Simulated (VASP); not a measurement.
Runs of VASP 6.6.1 on As. The structure is that of space group Pm-3m (No. 221), or close to it. The cells are those of the table. This isn't the form of As at room conditions, which is rhombohedral.

| cell | gap on the mesh (eV) | pressure (GPa) |
| --- | --- | --- |
| a = 2.712 Å, 1 atom | none | 1.9 |
| a = 2.675 Å, 1 atom | none | 5.8 |
| a = 2.693 Å, 1 atom | none | 3.7 |
| a = 2.730 Å, 1 atom | none | (a) |

Alike in all rows: task single point; level PBE; potentials or basis VASP PAW PBE potentials, release 64 (As); no spin polarisation; k mesh 40 × 40 × 40; cutoff (eV) 520; smearing fermi-dirac 0.0612256 eV.

Problem. Fill in the values left out.

Solution. (a) 0.2.

Caveats: an odd number of electrons without spin polarisation forces a metal; a magnetic or distorted state may lie lower; the cell stands under pressure (at least some runs).

A k mesh can miss the band edges, and the runs leave out spin-orbit coupling on As.

A gap of «none» marks levels without a gap at the run's occupations.

Time and hardware: 4 timed runs behind this (PBE single point) took 2.3 to 2.8 min of wall time each, on one MPI rank of virtual AMD Turin. Launch command: `mpirun -np 1 vasp_std > vasp.out`. The hosts were shared with other jobs, which can slow a run.
